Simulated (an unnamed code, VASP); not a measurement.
MnO: VASP beside the unnamed code

```
Mn O
1.0
     0.00000    2.38093    2.38093
     2.38093    0.00000    2.38093
     2.38093    2.38093    0.00000
Mn O
1 1
Direct
  0.00000 0.00000 0.00000
  0.25000 0.25000 0.25000
```

Alike in both runs: task single point; functional PBE; k mesh 7 × 7 × 7; collinear spin.

|  | VASP | unnamed code |
| --- | --- | --- |
| version | VASP 6.6.1 | unnamed code |
| potentials or method | VASP PAW PBE potentials, release 64 (Mn_pv, O), cutoff 600 eV | PAW plane waves |
| occupations | fermi-dirac, width 0.1 eV | fermi-dirac |
| valence electrons in the cell | 19 | 21 |

VASP gave:

- gap on the k mesh at the Fermi level (eV): none
- pressure (GPa): 2.4
- net moment per atom (μB): 2.47
- size of the moment on the site where the two differ most (μB): 4.38

Which values does the unnamed code return?

gap on the k mesh at the Fermi level (eV): none; pressure (GPa): 2.1; net moment per atom (μB): 2.47; size of the moment on the site where the two differ most (μB): 3.92.

Site moments also hang on the region over which each program counts them. A gap of «none» marks a metal or a gap that the smearing closes. VASP's potentials hold 19 valence electrons a cell and the unnamed code's 21, so a difference there can come from the potentials and not from the codes.

How long it took:

|  | VASP | unnamed code |
| --- | --- | --- |
| wall time | not given | 2.6 s |
| run on | 1 core | 1 thread |
| processor | Intel Xeon 6975P-C (Granite Rapids) | Arm Neoverse V2 |
| launch command | `mpirun -np 1 vasp_std > vasp.out` | `dft run input.yaml --threads 1 --pin off --max-ram 2560MiB --backend cpu --events-out ev --progress --plain --runs-dir out` |

Each time is that of a single run on a host shared with other jobs, which can slow it. A time includes anything else that the run computed. The unnamed code was a development build. These times show the scale of the cost.
